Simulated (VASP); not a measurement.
# H4NF in VASP: single point with r2SCAN

Aim: the single point of H4NF with r2SCAN.

Everything below comes from runs of VASP 6.6.1. Logs are shortened: lines on timing, memory, paths and dates and some standing lists are left out, and cuts for length are marked.

## 1. The cell of the first run

The typed cell holds 12 atoms: a = 4.508 Å, b = 4.508 Å, c = 7.274 Å, α = 90.00°, β = 90.00°, γ = 120.00°.

## 2. Single point, r2SCAN

The input, POSCAR:

```
H4NF
1.0
    4.5077760000      0.0000000000      0.0000000000
   -2.2538880000      3.9038500000      0.0000000000
    0.0000000000      0.0000000000      7.2738190000
N H F
2 8 2
Direct
    0.3333000000      0.6667000000      0.3735000000
    0.6666000000      0.3333000000      0.8735000000
    0.3333000000      0.6667000000      0.2308000000
    0.6666000000      0.3333000000      0.7308000000
    0.4583000000      0.5417000000      0.4214000000
    0.9166000000      0.4583000000      0.9214000000
    0.4583000000      0.9166000000      0.4214000000
    0.5417000000      0.4583000000      0.9214000000
    0.0834000000      0.5417000000      0.4214000000
    0.5417000000      0.0834000000      0.9214000000
    0.3333000000      0.6667000000      0.0000000000
    0.6666000000      0.3333000000      0.5000000000
```

The input, INCAR.step1:

```
ALGO = Normal
EDIFF = 1E-5
ENCUT = 660
GGA = PE
GGA_COMPAT = False
ISMEAR = -1
LASPH = True
LCHARG = False
LREAL = False
LWAVE = True
NBANDS = 28
NELM = 120
PREC = Accurate
SIGMA = 0.0817
```

The input, INCAR.step2:

```
ALGO = Normal
EDIFF = 1E-6
ENCUT = 660
GGA_COMPAT = False
ISIF = 2
ISMEAR = -1
ISTART = 1
LASPH = True
LCHARG = True
LELF = True
LMIXTAU = True
LREAL = False
LVHAR = True
LWAVE = False
METAGGA = R2SCAN
NBANDS = 28
NELM = 120
PREC = Accurate
SIGMA = 0.0817
```

The input, KPOINTS:

```
k-points
0
Gamma
  7 7 4
```

Potentials or basis: VASP PAW PBE potentials, release 64 (N, H, F).

Launch:

```sh
> cat potpaw_PBE.64/N/POTCAR potpaw_PBE.64/H/POTCAR potpaw_PBE.64/F/POTCAR > POTCAR
> cp INCAR.step1 INCAR
> mpirun -np 1 vasp_std > vasp.out
> cp INCAR.step2 INCAR
> mpirun -np 1 vasp_std > vasp.out
```

OUTCAR:

```text
EDIFF = 1E-6
   ENCUT = 660
   ISIF = 2
   ISMEAR = -1
   ISTART = 1
   LASPH = True
   LREAL = False
   METAGGA = R2SCAN
   NELM = 120
   PREC = Accurate

 ion  position               nearest neighbor table
   1  0.333  0.667  0.373-   9 1.04   7 1.04   5 1.04   3 1.04
   2  0.667  0.333  0.873-   8 1.04  10 1.04   6 1.04   4 1.04
   3  0.333  0.667  0.231-   1 1.04
   4  0.667  0.333  0.731-   2 1.04
   5  0.458  0.542  0.421-   1 1.04
   6  0.917  0.458  0.921-   2 1.04
   7  0.458  0.917  0.421-   1 1.04
   8  0.542  0.458  0.921-   2 1.04
   9  0.083  0.542  0.421-   1 1.04
  10  0.542  0.083  0.921-   2 1.04
  11  0.333  0.667  0.000-
  12  0.667  0.333  0.500-

  LATTYP: Found a hexagonal cell.
 ALAT       =     4.5077760000
 C/A-ratio  =     1.6136158940

  Lattice vectors:

 A1 = (   4.5077760000,   0.0000000000,   0.0000000000)
 A2 = (  -2.2538880000,   3.9038500000,   0.0000000000)
 A3 = (   0.0000000000,   0.0000000000,   7.2738190000)

Analysis of symmetry for initial positions (statically):
=====================================================================
 Subroutine PRICEL returns:
 Original cell was already a primitive cell.

 Routine SETGRP: Setting up the symmetry group for a
 hexagonal supercell.

 Subroutine GETGRP returns: Found  2 space group operations
 (whereof  1 operations were pure point group operations)
 out of a pool of 24 trial point group operations.

The static configuration has the point symmetry C_1 .
 The point group associated with its full space group is C_1h.

Analysis of symmetry for dynamics (positions and initial velocities):
=====================================================================
 Subroutine PRICEL returns:
 Original cell was already a primitive cell.

 Routine SETGRP: Setting up the symmetry group for a
 hexagonal supercell.

 Subroutine GETGRP returns: Found  2 space group operations
 (whereof  1 operations were pure point group operations)
 out of a pool of 24 trial point group operations.

The dynamic configuration has the point symmetry C_1 .
 The point group associated with its full space group is C_1h.

 Subroutine INISYM returns: Found  2 space group operations
 (whereof  1 operations are pure point group operations),
 and found     1 'primitive' translations

----------------------------------------------------------------------------------------

                                     Primitive cell

  volume of cell :     128.0023

  direct lattice vectors                    reciprocal lattice vectors
     4.507776000  0.000000000  0.000000000     0.221838885  0.128078692  0.000000000
    -2.253888000  3.903850000  0.000000000     0.000000000  0.256157383  0.000000000
     0.000000000  0.000000000  7.273819000     0.000000000  0.000000000  0.137479363

  length of vectors
     4.507776000  4.507777273  7.273819000     0.256157455  0.256157383  0.137479363

  position of ions in fractional coordinates (direct lattice)
     0.333300000  0.666700000  0.373500000
     0.666600000  0.333300000  0.873500000
     0.333300000  0.666700000  0.230800000
     0.666600000  0.333300000  0.730800000
     0.458300000  0.541700000  0.421400000
     0.916600000  0.458300000  0.921400000
     0.458300000  0.916600000  0.421400000
     0.541700000  0.458300000  0.921400000
     0.083400000  0.541700000  0.421400000
     0.541700000  0.083400000  0.921400000
     0.333300000  0.666700000  0.000000000
     0.666600000  0.333300000  0.500000000

  ion indices of the primitive-cell ions
   primitive index   ion index
                 1           1
                 2           2
                 3           3
                 4           4
                 5           5
                 6           6
                 7           7
                 8           8
                 9           9
                10          10
                11          11
                12          12

----------------------------------------------------------------------------------------

 KPOINTS: k-points

Automatic generation of k-mesh.
 Grid dimensions read from file:
 generate k-points for:    7    7    4

 Generating k-lattice:

  Cartesian coordinates                     Fractional coordinates (reciprocal lattice)
     0.031691269  0.018296956  0.000000000     0.142857143  0.000000000  0.000000000
     0.000000000  0.036593912  0.000000000     0.000000000  0.142857143  0.000000000
     0.000000000  0.000000000  0.034369841     0.000000000  0.000000000  0.250000000

  Length of vectors
     0.036593922  0.036593912  0.034369841

  Shift w.r.t. Gamma in fractional coordinates (k-lattice)
     0.000000000  0.000000000  0.000000000

 Subroutine IBZKPT returns following result:
 ===========================================

 Found     60 irreducible k-points:

 Following reciprocal coordinates:
            Coordinates               Weight
  0.000000  0.000000  0.000000      1.000000
  0.142857  0.000000  0.000000      4.000000
  0.000000  0.142857  0.000000      2.000000
  0.285714  0.000000  0.000000      4.000000
  0.000000  0.285714  0.000000      2.000000
  0.428571  0.000000  0.000000      4.000000
[... 16 lines left out ...]
 -0.285714  0.285714  0.250000      4.000000
  0.428571  0.000000  0.250000      4.000000
 [... further k-points ...]
   k-points           NKPTS =     60   k-points in BZ     NKDIM =     60   number of bands    NBANDS=     28
   number of dos      NEDOS =    301   number of ions     NIONS =     12
   total plane-waves  NPLWV = 102400
   dimension x,y,z NGX =    40 NGY =   40 NGZ =   64
   dimension x,y,z NGXF=    80 NGYF=   80 NGZF=  128
   ions per type =               2   8   2
   NGX,Y,Z   is equivalent  to a cutoff of  14.75, 14.75, 14.63 a.u.
   NGXF,Y,Z  is equivalent  to a cutoff of  29.50, 29.50, 29.25 a.u.
 SYSTEM =  unknown system
   PREC   = accura    normal or accurate (medium, high low for compatibility)
   ISTART =      1    job   : 0-new  1-cont  2-samecut
   ICHARG =      0    charge: 1-file 2-atom 10-const
   ISPIN  =      1    spin polarized calculation?
   LNONCOLLINEAR =      F non collinear calculations
   LSORBIT =      F    spin-orbit coupling
   LASPH  =      T    aspherical Exc in radial PAW
   ENCUT  =  660.0 eV  48.51 Ry    6.96 a.u.   9.44  9.44 15.24*2*pi/ulx,y,z
   NELM   =    120;   NELMIN=  2; NELMDL=  0     # of ELM steps
   EDIFF  = 0.1E-05   stopping-criterion for ELM
   LREAL  =      F    real-space projection
   EDIFFG = 0.1E-04   stopping-criterion for IOM
   NSW    =      0    number of steps for IOM
   IBRION =     -1    ionic relax: 0-MD 1-quasi-New 2-CG
   NFREE  =      0    steps in history (QN), initial steepest desc. (CG)
   ISIF   =      2    stress and relaxation
   ISYM   =      2    0-nonsym 1-usesym 2-fastsym
   POTIM  = 0.5000    time-step for ionic-motion
   TEBEG  =    0.0;   TEEND  =   0.0 temperature during run
   PSTRESS=    0.0 pullay stress
   NELECT =      32.0000    total number of electrons
   NUPDOWN=      -1.0000    fix difference up-down
   EMIN   =  10.00;   EMAX   =-10.00  energy-range for DOS
   EFERMI =   0.00;   METHOD = LEGACY
   ISMEAR =    -1;   SIGMA  =   0.08  broadening in eV -4-tet -1-fermi 0-gaus
   EFERMI_NEDOS =   21; number of points for ismear=-14 and -15
   IALGO  =     38    algorithm
   IMIX   =      4    mixing-type and parameters
     AMIX     =   0.40;   BMIX     =  1.00
     AMIX_MAG =   1.60;   BMIX_MAG =  1.00
  volume/ion in A,a.u.               =      10.67        71.98
  Fermi-wavevector in a.u.,A,eV,Ry     =   1.031301  1.948877 14.470913  1.063582
  Thomas-Fermi vector in A             =   2.165442
   LORBIT       =      0    0 simple, 1 ext, 2 COOP (PROOUT), +10 PAW based schemes
   METAGGA = R2SCAN    functional components
   LHFCALC =     F    Hartree Fock is set to
   AEXX    =    0.0000 exact exchange contribution
   IVDW    =     0    specifies the selected vdW correction
   LEPSILON=     F    determine dielectric tensor
   LRPA    =     F    only Hartree local field effects (RPA)
 non-spin polarized calculation
  energy-cutoff  :      660.00
  volume of cell :      128.00
 maximum number of plane-waves:      4962
 NGX is ok and might be reduce to    40
   NGX = 19   NGY = 19   NGZ = 31

 number of electron      32.0000001 magnetization

 Free energy of the ion-electron system (eV)
  ---------------------------------------------------
  ext. energy  EPLUGINS =         0.00000000
  ---------------------------------------------------
  free energy    TOTEN  =       -63.39310221 eV

  energy without entropy =      -63.39310221  energy(sigma->0) =      -63.39310221

 E-fermi :  -2.7962     XC(G=0):  -6.6477

 val. band max:       -4.7559421738   @ k =   0.4286   0.2857   0.0000
 cond. band min:       1.6692143388   @ k =   0.0000   0.0000   0.0000
 fundamental gap:      6.4251565126
 Fermi energy:        -2.7961734345

 k-point     1 :       0.0000    0.0000    0.0000
  band No.  band energies     occupation
      1     -24.9898      2.00000
      2     -24.9026      2.00000
      3     -21.2029      2.00000
      4     -21.0563      2.00000
      5     -10.0754      2.00000
      6     -10.0736      2.00000
[... 20 lines left out ...]
     27       9.5421      0.00000
     28      10.9610      0.00000

 k-point     2 :       0.1429    0.0000    0.0000
  band No.  band energies     occupation
      1     -24.9767      2.00000
      2     -24.8966      2.00000
      3     -21.2128      2.00000
      4     -21.0788      2.00000
      5     -10.1813      2.00000
      6     -10.0963      2.00000
[... 674 lines left out ...]
 k-point    24 :       0.4286    0.0000    0.2500
  band No.  band energies     occupation
      1     -24.9096      2.00000
      2     -24.8846      2.00000
      3     -21.2329      2.00000
      4     -21.1916      2.00000
      5     -10.2454      2.00000
      6     -10.1614      2.00000
[... 20 lines left out ...]
     27       9.8436      0.00000
     28      10.0032      0.00000

 [... further k-points ...]

------------------------ aborting loop because EDIFF is reached ----------------------------------------

  FORCE on cell =-STRESS in cart. coord.  units (eV):
  Direction    XX          YY          ZZ          XY          YZ          ZX
  --------------------------------------------------------------------------------------
  -------------------------------------------------------------------------------------
  Total       -0.7561133     -0.7425534     -0.5032506      0.0000000      0.0000000     -0.0082573
  in kB       -9.4641043     -9.2943786     -6.2990777      0.0000000      0.0000000     -0.1033553
  external PRESSURE =      -8.3525202 kB  Pullay stress =       0.0000000 kB

 VOLUME and BASIS-vectors are now :
 -----------------------------------------------------------------------------
  energy-cutoff  :      660.00
  volume of cell :      128.00
      direct lattice vectors                 reciprocal lattice vectors
     4.507776000  0.000000000  0.000000000     0.221838885  0.128078692  0.000000000
    -2.253888000  3.903850000  0.000000000     0.000000000  0.256157383  0.000000000
     0.000000000  0.000000000  7.273819000     0.000000000  0.000000000  0.137479363

 POSITION                                       TOTAL-FORCE (eV/Angst)
 -----------------------------------------------------------------------------------
     -0.00023      2.60270      2.71677         0.011938     -0.007584      0.111690
      2.25366      1.30115      6.35368         0.011938      0.007584      0.111690
     -0.00023      2.60270      1.67880        -0.000143     -0.000005     -0.266615
      2.25366      1.30115      5.31571        -0.000143      0.000005     -0.266615
      0.84498      2.11472      3.06519         0.197322     -0.114179      0.066193
      3.09887      1.78913      6.70210         0.197322      0.114179      0.066193
      0.00000      3.57827      3.06519        -0.001606      0.239277      0.070815
      1.40891      1.78913      6.70210        -0.207315      0.118171      0.070531
     -0.84498      2.11472      3.06519        -0.207315     -0.118171      0.070531
      2.25389      0.32558      6.70210        -0.001606     -0.239277      0.070815
     -0.00023      2.60270      0.00000        -0.000196     -0.000653     -0.052614
      2.25366      1.30115      3.63691        -0.000196      0.000653     -0.052614
 -----------------------------------------------------------------------------------
    total drift:                                0.000010     -0.000000      0.000659

  FREE ENERGIE OF THE ION-ELECTRON SYSTEM (eV)
  ---------------------------------------------------
  free  energy   TOTEN  =       -63.3931022097 eV

  energy  without entropy=      -63.3931022096  energy(sigma->0) =      -63.39310221
```

Run time: 14 min. Hardware: 1 thread of Intel Xeon Platinum 8488C (Sapphire Rapids), shared host; peak memory 0.5 GiB.

What came out:

```
Free energy            : -63.3931 eV
Pressure               : -0.8 GPa
Largest force          : 0.267 eV/Å
Band gap on the k mesh : 6.43 eV (least direct gap 6.61 eV)
```

Forces on the atoms (eV/Å):
```
N    0.012 -0.008  0.112
N    0.012  0.008  0.112
H    0.000  0.000 -0.267
H    0.000  0.000 -0.267
H    0.197 -0.114  0.066
H    0.197  0.114  0.066
H   -0.002  0.239  0.071
H   -0.207  0.118  0.071
H   -0.207 -0.118  0.071
H   -0.002 -0.239  0.071
F    0.000 -0.001 -0.053
F    0.000  0.001 -0.053
```

Caveat: the PAW data sets were made with another functional, which shifts forces and pressure a little.
